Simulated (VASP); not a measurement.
# Zn5Se2S3 (P1) in VASP: relaxation of cell and atoms with PBE

Aim: the relaxation of cell and atoms of Zn5Se2S3 with PBE.

Everything below comes from runs of VASP 6.6.1. Logs are shortened: lines on timing, memory, paths and dates and some standing lists are left out, and cuts for length are marked.

### Step 1. The cell of the first run

The typed cell holds 10 atoms: a = 3.895 Å, b = 3.877 Å, c = 13.955 Å, α = 98.92°, β = 96.10°, γ = 89.79°.

### Step 2. Relaxation of cell and atoms, PBE

Input file INCAR:

```
SYSTEM = Zn5Se2S3
PREC = Accurate
ENCUT = 600
EDIFF = 1E-6
ISMEAR = 0
SIGMA = 0.1
LREAL = .FALSE.
LASPH = .TRUE.
NELM = 80
ALGO = Normal
ISIF = 3
LWAVE = .FALSE.
LCHARG = .FALSE.
GGA = PE
IBRION = 2
NSW = 80
EDIFFG = -0.025
KPAR = 4
```

Input file KPOINTS:

```
Automatic mesh
0
G
  4 4 4
  0 0 0
```

Input file POSCAR:

```
Zn5Se2S3
1.0
    0.0072499026     -3.8945783739      0.0667979054
    3.8764276235     -0.0072499026     -0.0310808389
   -2.0516156669      1.7149852672     13.6964849359
Zn Se S
5 2 3
Direct
    0.0461165524     -0.0342497934      0.0047110456
    0.5711915393      0.5939218582      0.2123006527
    0.1946388605      0.2039764755      0.3988066382
    0.8046337072      0.8377701083      0.5978607626
    0.3961833107      0.3531665420      0.7901452608
    0.5406987263      0.0549819069      0.1031495854
    0.9240051743      0.4471761946      0.8942689915
    0.1279863665      0.6641884383      0.3023729627
    0.7710740703      0.2314187813      0.4977357140
    0.3734716926      0.8976494884      0.6986483866
```

Potentials or basis: VASP PAW PBE potentials, release 64 (Zn, Se, S).

Run with:

```
> cat potpaw_PBE.64/Zn/POTCAR potpaw_PBE.64/Se/POTCAR potpaw_PBE.64/S/POTCAR > POTCAR
> mpirun -np 4 vasp_std > vasp.out
```

OUTCAR:

```text
SYSTEM = Zn5Se2S3
   PREC = Accurate
   ENCUT = 600
   EDIFF = 1E-6
   ISMEAR = 0
   LREAL = .FALSE.
   LASPH = .TRUE.
   NELM = 80
   ISIF = 3
   GGA = PE
   IBRION = 2
   NSW = 80
   EDIFFG = -0.025

 ion  position               nearest neighbor table
   1  0.046  0.966  0.005-   6 2.24   7 2.35   6 2.51   7 2.61
   2  0.571  0.594  0.212-   8 2.23   6 2.38   8 2.38   6 2.52
   3  0.195  0.204  0.399-   9 2.25   8 2.31   8 2.39   9 2.50
   4  0.805  0.838  0.598-   9 2.22  10 2.29  10 2.49   9 2.54
   5  0.396  0.353  0.790-  10 2.01   7 2.38   7 2.45  10 2.63
   6  0.541  0.055  0.103-   1 2.24   2 2.38   1 2.51   2 2.52
   7  0.924  0.447  0.894-   1 2.35   5 2.38   5 2.45   1 2.61
   8  0.128  0.664  0.302-   2 2.23   3 2.31   2 2.38   3 2.39
   9  0.771  0.231  0.498-   4 2.22   3 2.25   3 2.50   4 2.54
  10  0.373  0.898  0.699-   5 2.01   4 2.29   4 2.49   5 2.63

  LATTYP: Found a triclinic cell.
 ALAT       =    13.9550707956
 B/A-ratio  =     0.2777885587
 C/A-ratio  =     0.2791213300
 COS(alpha) =     0.0035936150
 COS(beta)  =     0.1063174990
 COS(gamma) =     0.1551097051

  Lattice vectors:

 A1 = (   2.0516156669,  -1.7149852672, -13.6964849359)
 A2 = (   3.8764276235,  -0.0072499026,  -0.0310808389)
 A3 = (   0.0072499026,  -3.8945783739,   0.0667979054)

Analysis of symmetry for initial positions (statically):
=====================================================================
 Subroutine PRICEL returns:
 Original cell was already a primitive cell.

 Routine SETGRP: Setting up the symmetry group for a
 triclinic supercell.

 Subroutine GETGRP returns: Found  1 space group operations
 (whereof  1 operations were pure point group operations)
 out of a pool of  2 trial point group operations.

The static configuration has the point symmetry C_1 .

Analysis of symmetry for dynamics (positions and initial velocities):
=====================================================================
 Subroutine PRICEL returns:
 Original cell was already a primitive cell.

 Routine SETGRP: Setting up the symmetry group for a
 triclinic supercell.

 Subroutine GETGRP returns: Found  1 space group operations
 (whereof  1 operations were pure point group operations)
 out of a pool of  2 trial point group operations.

The dynamic configuration has the point symmetry C_1 .

 Subroutine INISYM returns: Found  1 space group operations
 (whereof  1 operations are pure point group operations),
 and found     1 'primitive' translations

----------------------------------------------------------------------------------------

                                     Primitive cell

  volume of cell :     206.9709

  direct lattice vectors                    reciprocal lattice vectors
     0.007249903 -3.894578374  0.066797905    -0.000222229 -0.256217935  0.032048665
     3.876427624 -0.007249903 -0.031080839     0.258280663  0.001141908  0.038545240
    -2.051615667  1.714985267 13.696484936     0.000587189  0.001252169  0.072942601

  length of vectors
     3.895157921  3.876559003 13.955070796     0.258214632  0.261143525  0.072955711

  position of ions in fractional coordinates (direct lattice)
     0.046116552  0.965750207  0.004711046
     0.571191539  0.593921858  0.212300653
     0.194638860  0.203976475  0.398806638
     0.804633707  0.837770108  0.597860763
     0.396183311  0.353166542  0.790145261
     0.540698726  0.054981907  0.103149585
     0.924005174  0.447176195  0.894268991
     0.127986366  0.664188438  0.302372963
     0.771074070  0.231418781  0.497735714
     0.373471693  0.897649488  0.698648387

  ion indices of the primitive-cell ions
   primitive index   ion index
                 1           1
                 2           2
                 3           3
                 4           4
                 5           5
                 6           6
                 7           7
                 8           8
                 9           9
                10          10

----------------------------------------------------------------------------------------

 KPOINTS: Automatic mesh

Automatic generation of k-mesh.
 Grid dimensions read from file:
 generate k-points for:    4    4    4

 Generating k-lattice:

  Cartesian coordinates                     Fractional coordinates (reciprocal lattice)
    -0.000055557 -0.064054484  0.008012166     0.250000000  0.000000000 -0.000000000
     0.064570166  0.000285477  0.009636310    -0.000000000  0.250000000  0.000000000
     0.000146797  0.000313042  0.018235650     0.000000000  0.000000000  0.250000000

  Length of vectors
     0.064553658  0.065285881  0.018238928

  Shift w.r.t. Gamma in fractional coordinates (k-lattice)
     0.000000000  0.000000000  0.000000000

 Subroutine IBZKPT returns following result:
 ===========================================

 Found     36 irreducible k-points:

 Following reciprocal coordinates:
            Coordinates               Weight
  0.000000  0.000000  0.000000      1.000000
  0.250000  0.000000 -0.000000      2.000000
  0.500000  0.000000 -0.000000      1.000000
 -0.000000  0.250000  0.000000      2.000000
  0.250000  0.250000 -0.000000      2.000000
  0.500000  0.250000  0.000000      2.000000
[... 16 lines left out ...]
 -0.000000 -0.250000  0.250000      2.000000
  0.250000 -0.250000  0.250000      2.000000
 [... further k-points ...]
   k-points           NKPTS =     36   k-points in BZ     NKDIM =     36   number of bands    NBANDS=     54
   number of dos      NEDOS =    301   number of ions     NIONS =     10
   total plane-waves  NPLWV = 114688
   dimension x,y,z NGX =    32 NGY =   32 NGZ =  112
   dimension x,y,z NGXF=    64 NGYF=   64 NGZF=  224
   ions per type =               5   2   3
   NGX,Y,Z   is equivalent  to a cutoff of  13.66, 13.72, 13.34 a.u.
   NGXF,Y,Z  is equivalent  to a cutoff of  27.32, 27.45, 26.68 a.u.
 SYSTEM =  Zn5Se2S3
   PREC   = accura    normal or accurate (medium, high low for compatibility)
   ISTART =      0    job   : 0-new  1-cont  2-samecut
   ICHARG =      2    charge: 1-file 2-atom 10-const
   ISPIN  =      1    spin polarized calculation?
   LNONCOLLINEAR =      F non collinear calculations
   LSORBIT =      F    spin-orbit coupling
   LASPH  =      T    aspherical Exc in radial PAW
   ENCUT  =  600.0 eV  44.10 Ry    6.64 a.u.   7.78  7.74 27.87*2*pi/ulx,y,z
   NELM   =     80;   NELMIN=  2; NELMDL= -5     # of ELM steps
   EDIFF  = 0.1E-05   stopping-criterion for ELM
   LREAL  =      F    real-space projection
   EDIFFG = -.3E-01   stopping-criterion for IOM
   NSW    =     80    number of steps for IOM
   IBRION =      2    ionic relax: 0-MD 1-quasi-New 2-CG
   NFREE  =      1    steps in history (QN), initial steepest desc. (CG)
   ISIF   =      3    stress and relaxation
   ISYM   =      2    0-nonsym 1-usesym 2-fastsym
   POTIM  = 0.5000    time-step for ionic-motion
   TEBEG  =    0.0;   TEEND  =   0.0 temperature during run
   PSTRESS=    0.0 pullay stress
   NELECT =      90.0000    total number of electrons
   NUPDOWN=      -1.0000    fix difference up-down
   EMIN   =  10.00;   EMAX   =-10.00  energy-range for DOS
   EFERMI =   0.00;   METHOD = LEGACY
   ISMEAR =     0;   SIGMA  =   0.10  broadening in eV -4-tet -1-fermi 0-gaus
   EFERMI_NEDOS =   21; number of points for ismear=-14 and -15
   IALGO  =     38    algorithm
   IMIX   =      4    mixing-type and parameters
     AMIX     =   0.40;   BMIX     =  1.00
     AMIX_MAG =   1.60;   BMIX_MAG =  1.00
  volume/ion in A,a.u.               =      20.70       139.67
  Fermi-wavevector in a.u.,A,eV,Ry     =   1.240278  2.343786 20.929716  1.538291
  Thomas-Fermi vector in A             =   2.374726
   LORBIT       =      0    0 simple, 1 ext, 2 COOP (PROOUT), +10 PAW based schemes
   GGA     = PE    functional components
   LHFCALC =     F    Hartree Fock is set to
   AEXX    =    0.0000 exact exchange contribution
   IVDW    =     0    specifies the selected vdW correction
   LEPSILON=     F    determine dielectric tensor
   LRPA    =     F    only Hartree local field effects (RPA)
 conjugate gradient relaxation of ions
 non-spin polarized calculation
 Gauss-broadening in eV      SIGMA  =   0.10
  energy-cutoff  :      600.00
  volume of cell :      206.97
 maximum number of plane-waves:      6934
   NGX = 15   NGY = 15   NGZ = 55

--------------------------------------- Ionic step        1  -------------------------------------------

 number of electron      90.0000009 magnetization

 Free energy of the ion-electron system (eV)
  ---------------------------------------------------
  ext. energy  EPLUGINS =         0.00000000
  ---------------------------------------------------
  free energy    TOTEN  =       -31.24963269 eV

  energy without entropy =      -31.24963269  energy(sigma->0) =      -31.24963269

------------------------ aborting loop because EDIFF is reached ----------------------------------------

  FORCE on cell =-STRESS in cart. coord.  units (eV):
  Direction    XX          YY          ZZ          XY          YZ          ZX
  --------------------------------------------------------------------------------------
  -------------------------------------------------------------------------------------
  Total        7.6480294      5.5832437      7.7540495     -0.1254415      1.6452324      5.0732873
  in kB       59.2039606     43.2203020     60.0246698     -0.9710522     12.7358654     39.2726920
  external PRESSURE =      54.1496441 kB  Pullay stress =       0.0000000 kB
[... 113 lines left out ...]
  FREE ENERGIE OF THE ION-ELECTRON SYSTEM (eV)
  ---------------------------------------------------
  free  energy   TOTEN  =       -32.1732544032 eV

  energy  without entropy=      -32.1732544032  energy(sigma->0) =      -32.17325440

[... ionic steps 4 to 17 ...]

--------------------------------------- Ionic step       18  -------------------------------------------

 number of electron      90.0000002 magnetization

------------------------ aborting loop because EDIFF is reached ----------------------------------------

  FORCE on cell =-STRESS in cart. coord.  units (eV):
  Direction    XX          YY          ZZ          XY          YZ          ZX
  --------------------------------------------------------------------------------------
  -------------------------------------------------------------------------------------
  Total       -0.0025121     -0.0146938     -0.0197333      0.0110180      0.0085723     -0.0110608
  in kB       -0.0186683     -0.1091955     -0.1466465      0.0818794      0.0637042     -0.0821970
  external PRESSURE =      -0.0915034 kB  Pullay stress =       0.0000000 kB
[... 73 lines left out ...]
  energy  without entropy=      -32.4499546582  energy(sigma->0) =      -32.44995466

--------------------------------------- Ionic step       20  -------------------------------------------

 number of electron      89.9999993 magnetization

 Free energy of the ion-electron system (eV)
  ---------------------------------------------------
  ext. energy  EPLUGINS =         0.00000000
  ---------------------------------------------------
  free energy    TOTEN  =       -32.45038685 eV

  energy without entropy =      -32.45038685  energy(sigma->0) =      -32.45038685

 E-fermi :   2.1633     XC(G=0):  -9.3647

 val. band max:        1.7387230689   @ k =   0.0000   0.0000   0.0000
 cond. band min:       3.2651701179   @ k =   0.0000   0.0000   0.0000
 fundamental gap:      1.5264470490
 Fermi energy:         2.1633066104

 k-point     1 :       0.0000    0.0000    0.0000
  band No.  band energies     occupation
      1     -11.3577      2.00000
      2     -11.0105      2.00000
      3     -10.9908      2.00000
      4     -10.3768      2.00000
      5     -10.3525      2.00000
      6      -4.7517      2.00000
[... 1357 lines left out ...]
     53       7.4074      0.00000
     54       7.8909      0.00000

 [... further k-points ...]
[... 5 lines left out ...]
  --------------------------------------------------------------------------------------
  -------------------------------------------------------------------------------------
  Total        0.0902371      0.0881915      0.0782118      0.0095012      0.0115341      0.0029044
  in kB        0.6711347      0.6559208      0.5816976      0.0706646      0.0857842      0.0216011
  external PRESSURE =       0.6362510 kB  Pullay stress =       0.0000000 kB
[... 25 lines left out ...]
  FREE ENERGIE OF THE ION-ELECTRON SYSTEM (eV)
  ---------------------------------------------------
  free  energy   TOTEN  =       -32.4503868465 eV

  energy  without entropy=      -32.4503868464  energy(sigma->0) =      -32.45038685

 reached required accuracy - stopping structural energy minimisation
```

It took 48 min on 4 MPI ranks of Oxide Virtual Turin-like, shared host; peak memory 0.62 GiB.

What came out:

| Item | Value |
| --- | --- |
| Free energy | -32.4504 eV |
| Relaxed volume | 21.54 Å³/atom |
| Relaxed cell | a = 3.948 Å, b = 3.948 Å, c = 14.101 Å, α = 98.06°, β = 98.05°, γ = 89.98° |
| Space group after relaxing (to 0.1 Å) | I-4m2 (No. 119) |
| Energy gained by relaxing | 120.1 meV/atom |
| Ionic steps | 20 |
| Pressure after relaxing | 0.1 GPa |
| Largest force after relaxing | 0.024 eV/Å |
| Band gap on the k mesh | 1.53 eV |

Forces on the atoms (eV/Å):
```
Zn   0.012  0.009  0.010
Zn   0.001 -0.007 -0.005
Zn  -0.006 -0.013 -0.019
Zn  -0.009 -0.008 -0.002
Zn   0.003  0.012  0.014
Se   0.006 -0.009 -0.001
Se   0.007 -0.006 -0.012
S   -0.006  0.002  0.004
S    0.001  0.007  0.002
S   -0.009  0.012  0.010
```

Step by step:
```
step  energy change (eV)  largest force (eV/Å)  pressure (GPa)  volume (Å³)
   1              0.0000                4.3332            5.41       206.97
   2             -0.8438                0.9350           -2.90       228.49
   3             -0.9236                0.7464           -1.24       221.81
   4             -1.0753                0.4662           -0.47       217.80
   5             -1.1262                0.3362            0.56       213.87
   6             -1.1569                0.2023            0.05       215.38
   7             -1.1602                0.2058           -0.16       216.06
   8             -1.1711                0.1476            0.02       215.54
   9             -1.1796                0.1745            0.32       214.55
  10             -1.1875                0.1467           -0.03       215.61
  11             -1.1898                0.1289           -0.27       216.44
  12             -1.1947                0.0727            0.01       215.55
  13             -1.1957                0.0787            0.16       214.99
  14             -1.1980                0.0473            0.04       215.45
  15             -1.1984                0.0565           -0.06       215.77
  16             -1.1994                0.0405           -0.01       215.58
  17             -1.1995                0.0522            0.03       215.48
  18             -1.2002                0.0313           -0.01       215.60
  19             -1.2003                0.0311           -0.04       215.67
  20             -1.2008                0.0235            0.06       215.42
```

Final structure:
```
Zn Se S
1.0
     0.00127   -3.94793    0.00013
     3.94780   -0.00007   -0.00027
    -1.97497    1.97453   13.82175
Zn Se S
5 2 3
Direct
  0.00057 0.99621 0.99989
  0.60511 0.60583 0.21333
  0.20088 0.20442 0.40482
  0.79801 0.79989 0.59543
  0.39524 0.39376 0.78657
  0.55325 0.05208 0.10657
  0.94797 0.44376 0.89337
  0.15335 0.65600 0.30904
  0.74931 0.25180 0.50008
  0.34631 0.84624 0.69090
```

A k mesh can miss the band edges.
